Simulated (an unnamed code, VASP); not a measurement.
**HfS2 in VASP and in the unnamed code**

POSCAR

```
HfS2
1.0
    3.7392048372      0.0000000000      0.0000000000
   -1.8696024186      3.2382463790      0.0000000000
    0.0000000000      0.0000000000      6.0547088951
Hf S
1 2
Direct
    0.0000000000      0.0000000000      0.0000000000
    0.3333333333      0.6666666667      0.2301663116
    0.6666666667      0.3333333333      0.7698336884
```

The input INCAR.step1:

```
  ALGO = Normal
  EDIFF = 1E-5
  ENCUT = 550
  GGA = PE
  GGA_COMPAT = False
  ISMEAR = 0
  LASPH = True
  LCHARG = False
  LMAXMIX = 4
  LREAL = False
  LSORBIT = True
  LWAVE = True
  MAGMOM = 0 0 0 0 0 0 0 0 0
  NBANDS = 35
  NELM = 200
  PREC = Accurate
  SIGMA = 0.01
```

The input INCAR.step2:

```
  ALGO = Normal
  EDIFF = 1E-6
  ENCUT = 550
  GGA_COMPAT = False
  ISIF = 2
  ISMEAR = 0
  ISTART = 1
  LASPH = True
  LCHARG = False
  LMAXMIX = 4
  LMIXTAU = True
  LORBIT = 11
  LORBMOM = True
  LREAL = False
  LSORBIT = True
  LWAVE = False
  MAGMOM = 0 0 0 0 0 0 0 0 0
  METAGGA = R2SCAN
  NBANDS = 35
  NELM = 200
  PREC = Accurate
  SIGMA = 0.01
```

Contents of KPOINTS:

```
k-points
0
Gamma
  12 12 4
```

Input for the unnamed code:

```yaml
crystal:
  lattice:
    - [3.7392048372, 0.0, 0.0]
    - [-1.8696024186, 3.238246379, 0.0]
    - [0.0, 0.0, 6.0547088951]
  atoms:
    - { symbol: Hf, position: [0.0, 0.0, 0.0] }
    - { symbol: S, position: [0.3333333333, 0.6666666667, 0.2301663116] }
    - { symbol: S, position: [0.6666666667, 0.3333333333, 0.7698336884] }
kpoints:
  mp_grid: { grid: [12, 12, 4] }
  band_path:
    path:
      - [0.0, 0.0, 0.0]
      - [0.5, 0.0, 0.0]
      - [0.3333333333, 0.3333333333, 0.0]
      - [0.0, 0.0, 0.5]
      - [0.5, 0.0, 0.5]
      - [0.3333333333, 0.3333333333, 0.5]
      - [0.0, 0.25, 0.25]
      - [-0.067708, 0.135417, 0.0]
      - [0.0, 0.5, 0.5]
    npoints: 1
hamiltonian:
  xc: r2scan
scf:
  occupations: { method: fixed }
  n_extra_bands: 8
magnetization:
  noncollinear: true
  spin_orbit: true
output:
  forces: true
  stress: true
  eigenvalues: true
  write_density: true
  write_potential: true
  elf: true
  volumetric_format: npy
```

Change from the starting cell: hydrostatic strain +3.0%.

Alike in both runs: task single point; functional r2SCAN; k mesh 12 × 12 × 4; non-collinear spin, spin-orbit coupling.

|  | VASP | unnamed code |
| --- | --- | --- |
| version | VASP 6.6.1 | unnamed code |
| potentials or method | VASP PAW PBE potentials, release 64 (Hf_pv, S) | plane waves, PAW |
| plane-wave cutoff (eV) | 550 | 500 |
| occupations | gaussian, width 0.01 eV | fixed |
| valence electrons in the cell | 22 | 38 |

```tsv
	VASP	unnamed code	unnamed code less VASP
pressure (GPa)	-3.4	-2.8	+0.55
traceless stress, the component that is largest in VASP (GPa)	2.70	2.59	-0.110
rms of the force components (eV/Å)	0.053	0.021	-0.0322
```

VASP's potentials were made for PBE, not for r2SCAN. Atom by atom the forces differ by 0.032 eV/Å (rms over components). VASP's potentials hold 22 valence electrons a cell and the unnamed code's 38, so a difference there can come from the potentials and not from the codes.

Time and hardware:

- unnamed code: 12 s of wall time on 1 NVIDIA H100 GPU, with 2 threads of an AMD EPYC 7R13 (Zen 3).

Each time is that of a single run on a host shared with other jobs, which can slow it. A run may also have computed things that aren't shown. The unnamed code was a development build. These times show the scale of the cost.
